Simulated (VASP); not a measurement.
Runs of VASP 6.6.1 on O. The structure is that of space group R-3m (No. 166), or close to it. The cells are those of the table. 

| task | cell | cutoff (eV) | gap on the mesh (eV) | pressure (GPa) | largest force (eV/Å) |
| --- | --- | --- | --- | --- | --- |
| electric field gradients | a = 3.815 Å, angles 43.8°, 2 atoms | 520 | none | 2.7 | 2.77 |
| single point | a = 3.815 Å, angles 43.8°, 2 atoms | 600 | none | 2.5 | 2.74 |
| electric field gradients | a = 3.707 Å, angles 44.2°, 2 atoms | 520 | none | (a) | 6.60 |
| electric field gradients | a = 3.845 Å, angles 43.4°, 2 atoms | 520 | none | -0.3 | 1.70 |
| electric field gradients | a = 3.791 Å, angles 44.6°, 2 atoms | 520 | none | (b) | 3.95 |

Alike in all rows: level PBEsol; potentials or basis VASP PAW PBE potentials, release 64 (O); no spin polarisation; k mesh 10 × 10 × 10; smearing fermi-dirac 0.02 eV.

Problem. Fill in the values left out.

Solution. (a) 14.3; (b) 5.7.

Caveats: the standard files for N, O and F lose accuracy on very short bonds; spin is off for a triplet molecule; this functional lacks dispersion, which holds the molecules together, so the pressure and a relaxed volume are unreliable; the PAW data sets were made with another functional, which shifts forces and pressure a little; the stress differs along the axes, from -9 to 26 GPa (at least some runs); the stress differs along the axes, from -9 to 61 GPa (at least some runs); the stress differs along the axes, from -9 to 17 GPa (at least some runs).

A gap of «none» marks levels without a gap at the run's occupations.

Time and hardware: 5 timed runs behind this (inputs of 2 atoms) took 30 s to 1.7 min of wall time each (median 62 s), on one MPI rank of Intel Xeon (Emerald Rapids) or Intel Xeon 8481C. For example: PBEsol single point, 68 s. Launch command: `mpirun -np 1 vasp_std > vasp.out`. The hosts were shared with other jobs, which can slow a run.
